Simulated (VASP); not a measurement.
Wanted: the native input for a VASP 6.6.1 run.

| Item | Value |
| --- | --- |
| Task | single point |
| Functional | PBE |
| Potentials or basis | VASP PAW PBE potentials, release 64 (Sb, Se) |
| Cutoff | 500 eV |
| k mesh | 4 × 4 × 4 |
| Occupations | gaussian, width 0.2 eV |
| Spin | no spin polarisation |
| Dipole correction | no |
| Further INCAR settings | ALGO = Normal; EDIFF = 1e-06; NBANDS = 26 |

The structure of SbSe5 lies in POSCAR:

```
SbSe5
1.0
   -1.7565351410      3.6640809538      5.4923409383
    1.7565351410     -3.6640809538      5.4923409383
    1.7565351410      3.6640809538     -5.4923409383
Sb Se
1 5
Direct
    0.0000000000      0.0000000000      0.0000000000
    0.5647197542      0.3354819876      0.2292377666
    0.4352802458      0.6645180124      0.7707622334
    0.8937557790      0.6645180124      0.2292377666
    0.1062442210      0.3354819876      0.7707622334
    0.5000000000      0.0000000000      0.5000000000
```

The cell was generated, and may not be a known phase.

These files were run (other wordings do the same):

INCAR

```
PREC = Accurate ; ENCUT = 500
EDIFF = 1E-6 ; ISMEAR = 0
SIGMA = 0.2 ; LREAL = False
LASPH = True ; NELM = 120
ALGO = Normal ; ISIF = 2
LWAVE = False ; LCHARG = False
GGA = PE ; NBANDS = 26
GGA_COMPAT = False
```

KPOINTS

```
regular mesh
0
Gamma
  4 4 4
```

Potentials or basis: VASP PAW PBE potentials, release 64 (Sb, Se).

Launch:

```sh
$ cat potpaw_PBE.64/Sb/POTCAR potpaw_PBE.64/Se/POTCAR > POTCAR
$ mpirun -np 1 vasp_std > vasp.out
```

It gave:

| Quantity | Value |
| --- | --- |
| Pressure | -0.1 GPa |
| Largest force | 0.020 eV/Å |
| Band gap on the k mesh | zero (an odd number of electrons rules out a gap without spin polarisation) |

Caveat: the k points lie up to 0.47 Å⁻¹ apart, too coarse for converged energies and pressures of a metal; spin-orbit coupling is left out, which moves the levels of the heavy elements; an odd number of electrons without spin polarisation forces a metal; a magnetic or distorted state may lie lower.

Run time: 100 s on 1 thread of Intel(R) Xeon(R) Processor (Emerald Rapids), with other jobs on the host, peak memory 0.36 GiB.
